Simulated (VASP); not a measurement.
Here is a VASP 6.6.1 calculation.

File POSCAR:

```
Si3Sn
1.0
    2.0439582860      1.1800798668      6.6993568350
   -2.0439582860      1.1800798668      6.6993568350
    0.0000000000     -2.3601597332      6.6993568351
Si Sn
3 1
Direct
    1.0061337069      0.0061337069      0.0061337069
    0.4931881578      0.4931881578      0.4931881578
    0.3753444186      0.3753444186      0.3753444186
    0.8753337167      0.8753337167      0.8753337167
```

Contents of INCAR.step1:

```
PREC = Accurate
ENCUT = 520
ISMEAR = 0
SIGMA = 0.01
LREAL = F
LASPH = T
NELM = 80
NBANDS = 21
GGA = PE
ALGO = Normal
EDIFF = 1E-4
LWAVE = T
LCHARG = F
```

INCAR.step2

```
PREC = Accurate
ENCUT = 520
EDIFF = 1E-6
ISMEAR = 0
SIGMA = 0.01
LREAL = F
LASPH = T
NELM = 80
ALGO = Normal
ISIF = 2
LWAVE = F
LCHARG = F
METAGGA = R2SCAN
LMIXTAU = T
NBANDS = 21
ISTART = 1
```

Contents of KPOINTS:

```
Automatic mesh
0
Gamma
  6 6 6
```

Potentials or basis: VASP PAW PBE potentials, release 64 (Si, Sn_d).

Command:

```console
$ cat potpaw_PBE.64/Si/POTCAR potpaw_PBE.64/Sn_d/POTCAR > POTCAR
$ cp INCAR.step1 INCAR
$ mpirun -np 1 vasp_std > vasp.out
$ cp INCAR.step2 INCAR
$ mpirun -np 1 vasp_std > vasp.out
```

(1) What does it give for the pressure?

(2) Predict the largest force.

(3) What does it give for the band gap on the k mesh?

Answers

(1) -2.3 GPa.

(2) 0.069 eV/Å.

(3) 0.41 eV (least direct gap 0.51 eV).

Caveat: the PAW data sets were made with another functional, which shifts forces and pressure a little; spin-orbit coupling is left out, which moves the levels of the heavy elements.

Cost: the r2SCAN single point behind this (4 atoms in its input) took 24 min of wall time on one MPI rank of Intel Xeon 8259CL. The host was shared with other jobs, which can slow a run.
